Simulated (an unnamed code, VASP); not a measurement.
SrV3 in VASP and in the unnamed code

File INCAR:

```
SYSTEM = SrV3
PREC = Accurate
ENCUT = 600
EDIFF = 1E-6
ISMEAR = 0
SIGMA = 0.1
LREAL = .FALSE.
LASPH = .TRUE.
NELM = 80
ALGO = Fast
ISIF = 3
LWAVE = .FALSE.
LCHARG = .FALSE.
GGA = PE
IBRION = 2
NSW = 90
EDIFFG = -0.04
```

KPOINTS

```
Automatic mesh
0
G
  3 3 4
  0 0 0
```

File POSCAR:

```
SrV3
1.0
    5.9254361649      0.0000000000      0.0000000000
   -2.9627180824      5.1315782473      0.0000000000
    0.0000000000      0.0000000000      4.7560767716
Sr V
2 6
Direct
    0.3333333333      0.6666666667      0.2500000000
    0.6666666667      0.3333333333      0.7500000000
    0.8330000000      0.6660000000      0.2500000000
    0.1670000000      0.8330000000      0.7500000000
    0.3340000000      0.1670000000      0.2500000000
    0.1670000000      0.3340000000      0.7500000000
    0.8330000000      0.1670000000      0.2500000000
    0.6660000000      0.8330000000      0.7500000000
```

Input for the unnamed code:

```yaml
crystal:
  lattice:
    - [5.9254361649, 0.0, 0.0]
    - [-2.9627180824, 5.1315782473, 0.0]
    - [0.0, 0.0, 4.7560767716]
  atoms:
    - { symbol: Sr, position: [0.3333333333, 0.6666666667, 0.25] }
    - { symbol: Sr, position: [0.6666666667, 0.3333333333, 0.75] }
    - { symbol: V, position: [0.833, 0.666, 0.25] }
    - { symbol: V, position: [0.167, 0.833, 0.75] }
    - { symbol: V, position: [0.334, 0.167, 0.25] }
    - { symbol: V, position: [0.167, 0.334, 0.75] }
    - { symbol: V, position: [0.833, 0.167, 0.25] }
    - { symbol: V, position: [0.666, 0.833, 0.75] }
basis:
  ecutwfc: 420
kpoints:
  mp_grid: { grid: [3, 3, 4] }
hamiltonian:
  xc: pbe
scf:
  occupations: { method: gaussian, width: 0.1 }
  lower_state_search: "off"
output:
  forces: true
  stress: true
  eigenvalues: true
relax:
  adjacent_minimum: "off"
  f_tol: 0.04
  max_steps: 70
  cell: { stress_tol: 0.4 }
```

Alike in both runs: task relaxation of cell and atoms; functional PBE; k mesh 3 × 3 × 4; occupations gaussian, width 0.1 eV; no spin polarisation.

|  | VASP | unnamed code |
| --- | --- | --- |
| version | VASP 6.6.1 | unnamed code |
| potentials or method | VASP PAW PBE potentials, release 64 (Sr_sv, V_sv), cutoff 600 eV | scalar-relativistic, plane waves, PAW |
| valence electrons in the cell | 98 | 98 |

The unnamed code gave:

| Quantity | Value |
| --- | --- |
| gap on the k mesh at the Fermi level, each at its own relaxed structure (eV) | none |
| relaxed volume (Å³/atom) | 25.27 |
| relaxed length of the cell vector where the two differ most in proportion (Å) | 7.050 |

Q: Which values does VASP return?

A: gap on the k mesh at the Fermi level, each at its own relaxed structure (eV): none; relaxed volume (Å³/atom): 24.90; relaxed length of the cell vector where the two differ most in proportion (Å): 6.998.

A gap of «none» marks a metal or a gap that the smearing closes.

The k mesh is coarse, so the values compare programs but aren't converged. Noted on VASP's run: the volume moved by over 15 %.

Run times:

|  | VASP | unnamed code |
| --- | --- | --- |
| wall time | not given | 80 s |
| run on | 1 core | 1 thread |
| processor | AMD EPYC 9R45 (Zen 5) | Arm Neoverse V2 |
| launch command | `mpirun -np 1 vasp_std > vasp.out` | `dft run input.yaml --threads 1 --pin off --max-ram 2560MiB --backend cpu --events-out ev --progress --plain --runs-dir out` |

Each time is that of a single run on a shared host, so it is rough. The unnamed code's time covers its whole relaxation, of 12 steps. The unnamed code was a development build. These times show the scale of the cost.
